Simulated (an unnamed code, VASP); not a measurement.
**Ti: VASP beside the unnamed code**

```
CELL_PARAMETERS angstrom
0.00000 2.14057 2.00053
1.96552 0.00000 2.00053
1.96552 2.14057 0.00000
ATOMIC_POSITIONS crystal
Ti 0.00000 0.00000 0.00000
```

Change from the starting cell: normal strain along x -0.0175, normal strain along y +0.0700.

Alike in both runs: task single point; functional LDA; k mesh 20 × 20 × 20; occupations gaussian, width 0.15 eV; no spin polarisation.

|  | VASP | unnamed code |
| --- | --- | --- |
| version | VASP 6.6.1 | unnamed code |
| potentials or method | VASP PAW LDA potentials, release 64 (Ti_sv), cutoff 520 eV | scalar-relativistic, plane waves, PAW |
| valence electrons in the cell | 12 | 12 |

The unnamed code gave:

| Item | Value |
| --- | --- |
| gap on the k mesh at the Fermi level (eV) | none |
| pressure (GPa) | -5.6 |
| traceless stress, the component that is largest in VASP (GPa) | -1.40 |

Task: What did VASP give for the same quantities?

Result: gap on the k mesh at the Fermi level (eV): none; pressure (GPa): -5.7; traceless stress, the component that is largest in VASP (GPa): -1.41.

LDA's correlation is that of Perdew and Zunger in VASP and of Perdew and Wang (1992) in the unnamed code. A gap of «none» marks a metal or a gap that the smearing closes.

How long it took:

- unnamed code: 5.1 s of wall time on 1 thread of an AMD EPYC 9R45 (Zen 5), started by `dft run input.yaml --threads 1 --pin off --max-ram 2048MiB --backend cpu --events-out ev --progress --plain --runs-dir out`.

Each time is that of a single run on a host shared with other jobs, which can slow it. A time includes anything else that the run computed. The unnamed code was a development build. These times show the scale of the cost.
